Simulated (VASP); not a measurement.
# Bi (I4/mmm) in VASP: a series of runs

Runs on Bi. Level: PBEsol. Tasks: relaxation of cell and atoms, single point.

All numbers are computed with VASP 6.6.1; they aren't measurements. Logs are shortened: lines on timing, memory, paths and dates and some standing lists are left out, and cuts for length are marked.

## (1) The cell of the first run

The structure is tetragonal, space group I4/mmm (No. 139). Conventional cell: a = 3.608 Å, b = 3.608 Å, c = 5.489 Å, α = 90.00°, β = 90.00°, γ = 90.00°. Within 4.7 Å of Bi (site symmetry 4/mmm) lie 12 Bi at 3.61 to 3.75 Å.

## (2) Relaxation of cell and atoms, PBEsol

INCAR reads:

```
PREC = Accurate
ENCUT = 500
EDIFF = 1E-7
ISMEAR = 0
SIGMA = 0.1
LREAL = F
LASPH = T
NELM = 120
ALGO = Normal
ISIF = 3
LWAVE = F
LCHARG = F
GGA = PS
IBRION = 2
NSW = 90
EDIFFG = -0.04
GGA_COMPAT = F
NELMIN = 4
```

KPOINTS reads:

```
regular mesh
0
Gamma
  6 6 6
```

POSCAR reads:

```
Bi
1.0
   -1.8038354878      1.8038354878      2.7442725487
    1.8038354878     -1.8038354878      2.7442725487
    1.8038354878      1.8038354878     -2.7442725487
Bi
1
Direct
    0.0000000000      0.0000000000      0.0000000000
```

Potentials or basis: VASP PAW PBE potentials, release 64 (Bi_d).

Run with:

```sh
cat potpaw_PBE.64/Bi_d/POTCAR > POTCAR
mpirun -np 1 vasp_std > vasp.out
```

OUTCAR:

```text
PREC = Accurate
   ENCUT = 500
   EDIFF = 1E-7
   ISMEAR = 0
   LREAL = F
   LASPH = T
   NELM = 120
   ISIF = 3
   GGA = PS
   IBRION = 2
   NSW = 90
   EDIFFG = -0.04
   NELMIN = 4

 ion  position               nearest neighbor table
   1  0.000  0.000  0.000-

  LATTYP: Found a body centered tetragonal cell.
 ALAT       =     3.6076709756
 C/A-ratio  =     1.5213541186

  Lattice vectors:

 A1 = (  -1.8038354878,   1.8038354878,   2.7442725487)
 A2 = (   1.8038354878,  -1.8038354878,   2.7442725487)
 A3 = (   1.8038354878,   1.8038354878,  -2.7442725487)

Analysis of symmetry for initial positions (statically):
=====================================================================
 Subroutine PRICEL returns:
 Original cell was already a primitive cell.

 Routine SETGRP: Setting up the symmetry group for a
 body centered tetragonal supercell.

 Subroutine GETGRP returns: Found 16 space group operations
 (whereof 16 operations were pure point group operations)
 out of a pool of 16 trial point group operations.

The static configuration has the point symmetry D_4h.

Analysis of symmetry for dynamics (positions and initial velocities):
=====================================================================
 Subroutine PRICEL returns:
 Original cell was already a primitive cell.

 Routine SETGRP: Setting up the symmetry group for a
 body centered tetragonal supercell.

 Subroutine GETGRP returns: Found 16 space group operations
 (whereof 16 operations were pure point group operations)
 out of a pool of 16 trial point group operations.

The dynamic configuration has the point symmetry D_4h.

 Subroutine INISYM returns: Found 16 space group operations
 (whereof 16 operations are pure point group operations),
 and found     1 'primitive' translations

----------------------------------------------------------------------------------------

                                     Primitive cell

  volume of cell :      35.7175

  direct lattice vectors                    reciprocal lattice vectors
    -1.803835488  1.803835488  2.744272549     0.000000000  0.277187140  0.182197647
     1.803835488 -1.803835488  2.744272549     0.277187140  0.000000000  0.182197647
     1.803835488  1.803835488 -2.744272549     0.277187140  0.277187140  0.000000000

  length of vectors
     3.746822221  3.746822221  3.746822221     0.331705733  0.331705733  0.392001813

  position of ions in fractional coordinates (direct lattice)
     0.000000000  0.000000000  0.000000000

  ion indices of the primitive-cell ions
   primitive index   ion index
                 1           1

----------------------------------------------------------------------------------------

 KPOINTS: regular mesh

Automatic generation of k-mesh.
 Grid dimensions read from file:
 generate k-points for:    6    6    6

 Generating k-lattice:

  Cartesian coordinates                     Fractional coordinates (reciprocal lattice)
     0.000000000  0.046197857  0.030366274     0.166666667  0.000000000  0.000000000
     0.046197857  0.000000000  0.030366274     0.000000000  0.166666667  0.000000000
     0.046197857  0.046197857  0.000000000     0.000000000  0.000000000  0.166666667

  Length of vectors
     0.055284289  0.055284289  0.065333635

  Shift w.r.t. Gamma in fractional coordinates (k-lattice)
     0.000000000  0.000000000  0.000000000

 Subroutine IBZKPT returns following result:
 ===========================================

 Found     30 irreducible k-points:

 Following reciprocal coordinates:
            Coordinates               Weight
  0.000000  0.000000  0.000000      1.000000
  0.166667  0.000000 -0.000000      8.000000
  0.333333  0.000000  0.000000      8.000000
  0.500000  0.000000 -0.000000      4.000000
  0.166667  0.166667 -0.000000      8.000000
  0.333333  0.166667 -0.000000     16.000000
[... 16 lines left out ...]
 -0.333333 -0.333333  0.166667      8.000000
 -0.166667 -0.333333  0.166667      8.000000
 [... further k-points ...]
   k-points           NKPTS =     30   k-points in BZ     NKDIM =     30   number of bands    NBANDS=     11
   number of dos      NEDOS =    301   number of ions     NIONS =      1
   total plane-waves  NPLWV =  21952
   dimension x,y,z NGX =    28 NGY =   28 NGZ =   28
   dimension x,y,z NGXF=    56 NGYF=   56 NGZF=   56
   ions per type =               1
   NGX,Y,Z   is equivalent  to a cutoff of  12.42, 12.42, 12.42 a.u.
   NGXF,Y,Z  is equivalent  to a cutoff of  24.85, 24.85, 24.85 a.u.
 SYSTEM =  unknown system
   PREC   = accura    normal or accurate (medium, high low for compatibility)
   ISTART =      0    job   : 0-new  1-cont  2-samecut
   ICHARG =      2    charge: 1-file 2-atom 10-const
   ISPIN  =      1    spin polarized calculation?
   LNONCOLLINEAR =      F non collinear calculations
   LSORBIT =      F    spin-orbit coupling
   LASPH  =      T    aspherical Exc in radial PAW
   ENCUT  =  500.0 eV  36.75 Ry    6.06 a.u.   6.83  6.83  6.83*2*pi/ulx,y,z
   NELM   =    120;   NELMIN=  4; NELMDL= -5     # of ELM steps
   EDIFF  = 0.1E-06   stopping-criterion for ELM
   LREAL  =      F    real-space projection
   EDIFFG = -.4E-01   stopping-criterion for IOM
   NSW    =     90    number of steps for IOM
   IBRION =      2    ionic relax: 0-MD 1-quasi-New 2-CG
   NFREE  =      1    steps in history (QN), initial steepest desc. (CG)
   ISIF   =      3    stress and relaxation
   ISYM   =      2    0-nonsym 1-usesym 2-fastsym
   POTIM  = 0.5000    time-step for ionic-motion
   TEBEG  =    0.0;   TEEND  =   0.0 temperature during run
   PSTRESS=    0.0 pullay stress
   NELECT =      15.0000    total number of electrons
   NUPDOWN=      -1.0000    fix difference up-down
   EMIN   =  10.00;   EMAX   =-10.00  energy-range for DOS
   EFERMI =   0.00;   METHOD = LEGACY
   ISMEAR =     0;   SIGMA  =   0.10  broadening in eV -4-tet -1-fermi 0-gaus
   EFERMI_NEDOS =   21; number of points for ismear=-14 and -15
   IALGO  =     38    algorithm
   IMIX   =      4    mixing-type and parameters
     AMIX     =   0.40;   BMIX     =  1.00
     AMIX_MAG =   1.60;   BMIX_MAG =  1.00
  volume/ion in A,a.u.               =      35.72       241.03
  Fermi-wavevector in a.u.,A,eV,Ry     =   1.225965  2.316739 20.449437  1.502991
  Thomas-Fermi vector in A             =   2.360984
   LORBIT       =      0    0 simple, 1 ext, 2 COOP (PROOUT), +10 PAW based schemes
   GGA     = PS    functional components
   LHFCALC =     F    Hartree Fock is set to
   AEXX    =    0.0000 exact exchange contribution
   IVDW    =     0    specifies the selected vdW correction
   LEPSILON=     F    determine dielectric tensor
   LRPA    =     F    only Hartree local field effects (RPA)
 conjugate gradient relaxation of ions
 non-spin polarized calculation
 Gauss-broadening in eV      SIGMA  =   0.10
  energy-cutoff  :      500.00
  volume of cell :       35.72
 maximum number of plane-waves:       930
   NGX = 13   NGY = 13   NGZ = 13

--------------------------------------- Ionic step        1  -------------------------------------------

 number of electron      15.0000005 magnetization

 Free energy of the ion-electron system (eV)
  ---------------------------------------------------
  ext. energy  EPLUGINS =         0.00000000
  ---------------------------------------------------
  free energy    TOTEN  =        -4.07752515 eV

  energy without entropy =       -4.07528443  energy(sigma->0) =       -4.07640479

 E-fermi :   6.3857     XC(G=0):  -9.8024

 val. band max:        6.3660782352   @ k =  -0.1667   0.5000   0.1667
 cond. band min:       6.5575319839   @ k =   0.3333   0.1667  -0.0000
 fundamental gap:      0.1914537487
 Fermi energy:         6.3856927641

 k-point     1 :       0.0000    0.0000    0.0000
  band No.  band energies     occupation
      1     -16.7638      2.00000
      2     -16.7287      2.00000
      3     -16.7287      2.00000
      4     -16.7129      2.00000
      5     -16.6843      2.00000
      6      -6.5433      2.00000
      7      10.2386      0.00000
      8      10.3013      0.00000
      9      10.3013      0.00000
     10      13.5230      0.00000
     11      15.3798      0.00000

 k-point     2 :       0.1667    0.0000   -0.0000
  band No.  band energies     occupation
      1     -16.7519      2.00000
      2     -16.7288      2.00000
      3     -16.7195      2.00000
      4     -16.7041      2.00000
      5     -16.6856      2.00000
      6      -6.1509      2.00000
      7       7.1020      0.00000
      8       9.7174      0.00000
      9      10.0530      0.00000
     10      13.6263      0.00000
     11      16.0830      0.00000
[... 295 lines left out ...]
 k-point    24 :      -0.1667   -0.3333    0.1667
  band No.  band energies     occupation
      1     -16.7654      2.00000
      2     -16.7269      2.00000
      3     -16.6979      2.00000
      4     -16.6870      2.00000
      5     -16.6639      2.00000
      6      -5.2875      2.00000
      7       4.6930      2.00000
      8       7.6583      0.00000
      9       8.5467      0.00000
     10      12.8094      0.00000
     11      14.8264      0.00000

 [... further k-points ...]
[... 5 lines left out ...]
  --------------------------------------------------------------------------------------
  -------------------------------------------------------------------------------------
  Total       -1.7664100     -1.7664100     -1.3598884      0.0000000      0.0000000      0.0000000
  in kB      -79.2357185    -79.2357185    -61.0004136      0.0000000      0.0000000      0.0000000
  external PRESSURE =     -73.1572836 kB  Pullay stress =       0.0000000 kB

 VOLUME and BASIS-vectors are now :
 -----------------------------------------------------------------------------
  energy-cutoff  :      500.00
  volume of cell :       35.72
      direct lattice vectors                 reciprocal lattice vectors
    -1.803835488  1.803835488  2.744272549     0.000000000  0.277187140  0.182197647
     1.803835488 -1.803835488  2.744272549     0.277187140  0.000000000  0.182197647
     1.803835488  1.803835488 -2.744272549     0.277187140  0.277187140  0.000000000
[... 176 lines left out ...]
 POSITION                                       TOTAL-FORCE (eV/Angst)
 -----------------------------------------------------------------------------------
      0.00000      0.00000      0.00000        -0.000000      0.000000      0.000000
 -----------------------------------------------------------------------------------
    total drift:                               -0.000000     -0.000000     -0.000000

  FREE ENERGIE OF THE ION-ELECTRON SYSTEM (eV)
  ---------------------------------------------------
  free  energy   TOTEN  =        -4.2356442301 eV

  energy  without entropy=       -4.2336576257  energy(sigma->0) =       -4.23465093

--------------------------------------- Ionic step        7  -------------------------------------------

 number of electron      15.0000003 magnetization

 Free energy of the ion-electron system (eV)
  ---------------------------------------------------
  ext. energy  EPLUGINS =         0.00000000
  ---------------------------------------------------
  free energy    TOTEN  =        -4.23568348 eV

  energy without entropy =       -4.23369681  energy(sigma->0) =       -4.23469015

 E-fermi :   8.2197     XC(G=0): -10.5966

 val. band max:        8.1972047827   @ k =  -0.1667   0.5000   0.1667
 cond. band min:       8.6372899040   @ k =   0.5000   0.5000  -0.0000
 fundamental gap:      0.4400851213
 Fermi energy:         8.2197405306

 k-point     1 :       0.0000    0.0000    0.0000
  band No.  band energies     occupation
      1     -14.8561      2.00000
      2     -14.7702      2.00000
      3     -14.7702      2.00000
      4     -14.7590      2.00000
      5     -14.6823      2.00000
      6      -5.6169      2.00000
      7      13.3308      0.00000
      8      13.4091      0.00000
      9      13.4091      0.00000
     10      17.3942      0.00000
     11      17.4320      0.00000

 k-point     2 :       0.1667    0.0000   -0.0000
  band No.  band energies     occupation
      1     -14.8324      2.00000
      2     -14.7763      2.00000
      3     -14.7537      2.00000
      4     -14.7389      2.00000
      5     -14.6885      2.00000
      6      -5.1198      2.00000
      7       9.5631      0.00000
      8      12.5466      0.00000
      9      13.1494      0.00000
     10      16.2184      0.00000
     11      18.2150      0.00000
[... 295 lines left out ...]
 k-point    24 :      -0.1667   -0.3333    0.1667
  band No.  band energies     occupation
      1     -14.8562      2.00000
      2     -14.7812      2.00000
      3     -14.7148      2.00000
      4     -14.7036      2.00000
      5     -14.6564      2.00000
      6      -4.0362      2.00000
      7       6.7257      2.00000
      8       9.7926      0.00000
      9      11.2523      0.00000
     10      15.1627      0.00000
     11      17.7401      0.00000

 [... further k-points ...]
[... 5 lines left out ...]
  --------------------------------------------------------------------------------------
  -------------------------------------------------------------------------------------
  Total       -0.0360819     -0.0360819     -0.0319998      0.0000000     -0.0000000      0.0000000
  in kB       -1.9191106     -1.9191106     -1.7019947      0.0000000     -0.0000000      0.0000000
  external PRESSURE =      -1.8467387 kB  Pullay stress =       0.0000000 kB

 VOLUME and BASIS-vectors are now :
 -----------------------------------------------------------------------------
  energy-cutoff  :      500.00
  volume of cell :       30.12
      direct lattice vectors                 reciprocal lattice vectors
    -1.687861920  1.687861920  2.643417356     0.000000000  0.296232763  0.189149095
     1.687861920 -1.687861920  2.643417356     0.296232763  0.000000000  0.189149095
     1.687861920  1.687861920 -2.643417356     0.296232763  0.296232763  0.000000000

 POSITION                                       TOTAL-FORCE (eV/Angst)
 -----------------------------------------------------------------------------------
      0.00000      0.00000      0.00000         0.000000      0.000000     -0.000000
 -----------------------------------------------------------------------------------
    total drift:                                0.000000     -0.000000     -0.000000

  FREE ENERGIE OF THE ION-ELECTRON SYSTEM (eV)
  ---------------------------------------------------
  free  energy   TOTEN  =        -4.2356834793 eV

  energy  without entropy=       -4.2336968121  energy(sigma->0) =       -4.23469015

 reached required accuracy - stopping structural energy minimisation
```

Wall time 51 s (1 thread of Intel Xeon 8481C, shared host); peak memory 0.17 GiB.

Results:

```
Free energy                           : -4.2357 eV
Relaxed volume                        : 30.12 Å³/atom
Relaxed cell                          : a = 3.562 Å, b = 3.562 Å, c = 3.562 Å, α = 123.42°, β = 123.42°, γ = 84.16°
Space group after relaxing (to 0.1 Å) : I4/mmm (No. 139)
Energy gained by relaxing             : 158.2 meV/atom
Ionic steps                           : 7
Pressure after relaxing               : -0.2 GPa
Band gap on the k mesh                : zero (an odd number of electrons rules out a gap without spin polarisation)
```

Step by step:
```
step  energy change (eV)  largest force (eV/Å)  pressure (GPa)  volume (Å³)
   1              0.0000                0.0000           -7.32        35.72
   2             -0.1247                0.0000            5.46        27.93
   3             -0.1571                0.0000            0.04        30.00
   4             -0.1571                0.0000            0.28        29.89
   5             -0.1581                0.0000            0.25        29.91
   6             -0.1581                0.0000            0.26        29.91
   7             -0.1582                0.0000           -0.18        30.12
```

Final structure:
```yaml
crystal:
  lattice:
    - [-1.68786, 1.68786, 2.64342]
    - [1.68786, -1.68786, 2.64342]
    - [1.68786, 1.68786, -2.64342]
  atoms:
    - { symbol: Bi, position: [0.00000, 0.00000, 0.00000] }
```

Levels at points of the mesh, in eV from the Fermi level:
| k point | band 4 | band 5 | band 6 | band 7 | band 8 | band 9 | band 10 | band 11 |
| --- | --- | --- | --- | --- | --- | --- | --- | --- |
| (0.00, 0.00, 0.00) | -22.98 | -22.90 | -13.84 | 5.11 | 5.19 | 5.19 | 9.17 | 9.21 |
| (0.50, 0.00, 0.00) | -22.87 | -22.84 | -10.79 | -5.48 | 2.62 | 4.36 | 7.04 | 8.85 |
| (0.50, 0.50, 0.00) | -22.87 | -22.79 | -9.28 | -4.38 | -0.35 | 0.42 | 3.79 | 5.05 |
| (0.50, 0.50, 0.50) | -22.84 | -22.84 | -10.30 | -5.06 | 1.21 | 1.21 | 4.85 | 6.01 |

Caveat: the volume moved by over 15 % at a fixed basis, so the end points are rough; the PAW data sets were made with another functional, which shifts forces and pressure a little; spin-orbit coupling is left out, which moves the levels of the heavy elements.

## (3) Single point, PBEsol

This run uses another cell than the first one, of 30.30 Å³/atom.

INCAR reads:

```
ALGO = Normal
EDIFF = 1E-6
ENCUT = 500
GGA = PS
GGA_COMPAT = False
ISIF = 2
ISMEAR = 0
LASPH = True
LCHARG = False
LREAL = False
LWAVE = False
NBANDS = 14
NELM = 120
PREC = Accurate
SIGMA = 0.1
```

KPOINTS reads:

```
k-points
0
Gamma
  22 22 22
```

POSCAR reads:

```
Bi
1.0
   -1.6803473256      1.6803473256      2.6827560018
    1.6803473256     -1.6803473256      2.6827560018
    1.6803473256      1.6803473256     -2.6827560018
Bi
1
Direct
    0.0000000000      0.0000000000      0.0000000000
```

Potentials or basis: VASP PAW PBE potentials, release 64 (Bi_d).

Run with:

```sh
cat potpaw_PBE.64/Bi_d/POTCAR > POTCAR
mpirun -np 1 vasp_std > vasp.out
```

Wall time 8.1 min (1 thread of Intel Xeon 8481C, shared host); peak memory 0.4 GiB.

Results (log left out):

* Free energy: -4.1695 eV
* Pressure: -0.1 GPa
* Band gap on the k mesh: zero (an odd number of electrons rules out a gap without spin polarisation)

Levels at points of the mesh, in eV from the Fermi level:
| k point | band 5 | band 6 | band 7 | band 8 | band 9 | band 10 |
| --- | --- | --- | --- | --- | --- | --- |
| (0.00, 0.00, 0.00) | -22.90 | -13.81 | 4.98 | 5.15 | 5.15 | 9.11 |
| (0.50, 0.00, 0.00) | -22.85 | -10.79 | -5.45 | 2.40 | 4.48 | 6.81 |
| (0.50, 0.50, 0.00) | -22.78 | -9.23 | -4.32 | -0.48 | 0.42 | 3.73 |
| (0.50, 0.50, 0.50) | -22.85 | -10.44 | -5.12 | 1.35 | 1.35 | 4.99 |

Caveat: the PAW data sets were made with another functional, which shifts forces and pressure a little; spin-orbit coupling is left out, which moves the levels of the heavy elements.

The gap in the log of VASP goes by the Fermi energy; the results here count the filled bands.